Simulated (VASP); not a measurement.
NaBI2:

```xyz
4
Lattice="4.1737 0.0000 0.0000 -2.0868 3.6145 0.0000 0.0000 0.0000 6.4692" Properties=species:S:1:pos:R:3 pbc="T T T"
Na    0.0000    0.0000    0.0000
B     0.0000    0.0000    3.2346
I     0.0000    2.4097    1.6173
I     2.0868    1.2048    4.8519
```

```yaml
Program: VASP 6.6.1
Task: relaxation of cell and atoms
Functional: PBE
Potentials_or_basis: VASP PAW PBE potentials, release 64 (Na_pv, B, I)
Cutoff: 600 eV
k_mesh: 6 × 6 × 4
Occupations: gaussian, width 0.1 eV
Spin: no spin polarisation
```

At the start: pressure 6.1 GPa; volume 24.40 Å³/atom.

Problem. Where does the relaxation end?

Solution. Over 11 steps the energy falls by 121.8 meV/atom and the volume is 29.20 Å³/atom (+19.7 %); space group P-3m1 (No. 164, to 0.1 Å) before and after.

Step by step:
| step | energy change (eV) | largest force (eV/Å) | pressure (GPa) | volume (Å³) |
| --- | --- | --- | --- | --- |
| 1 | 0.0000 | 0.9823 | 6.11 | 97.59 |
| 2 | -0.3677 | 0.5366 | 1.28 | 111.33 |
| 3 | -0.4108 | 0.3410 | -0.79 | 122.13 |
| 4 | -0.4140 | 0.3743 | -0.44 | 119.85 |
| 5 | -0.4140 | 0.3817 | -0.36 | 119.37 |
| 6 | -0.4360 | 0.3191 | -0.27 | 118.62 |
| 7 | -0.4783 | 0.1121 | 0.08 | 116.32 |
| 8 | -0.4305 | 0.4072 | 1.15 | 111.59 |
| 9 | -0.4843 | 0.0067 | 0.28 | 115.22 |
| 10 | -0.4843 | 0.0153 | 0.30 | 115.13 |
| 11 | -0.4871 | 0.0218 | -0.02 | 116.82 |

Final structure:
```
CELL_PARAMETERS angstrom
4.31796 0.00000 0.00000
-2.15898 3.73946 0.00000
0.00000 0.00000 7.23482
ATOMIC_POSITIONS crystal
Na 0.00000 0.00000 0.00000
B 0.00000 0.00000 0.50000
I 0.33333 0.66667 0.27959
I 0.66667 0.33333 0.72041
```

Caveat: the volume moved by over 15 % at a fixed basis, so the end points are rough.

Cost: the PBE cell relaxation behind this (4 atoms in its input) took 7.3 min on one MPI rank of Intel Xeon (Emerald Rapids). Launch command: `mpirun -np 1 vasp_std > vasp.out`. The host was shared with other jobs.
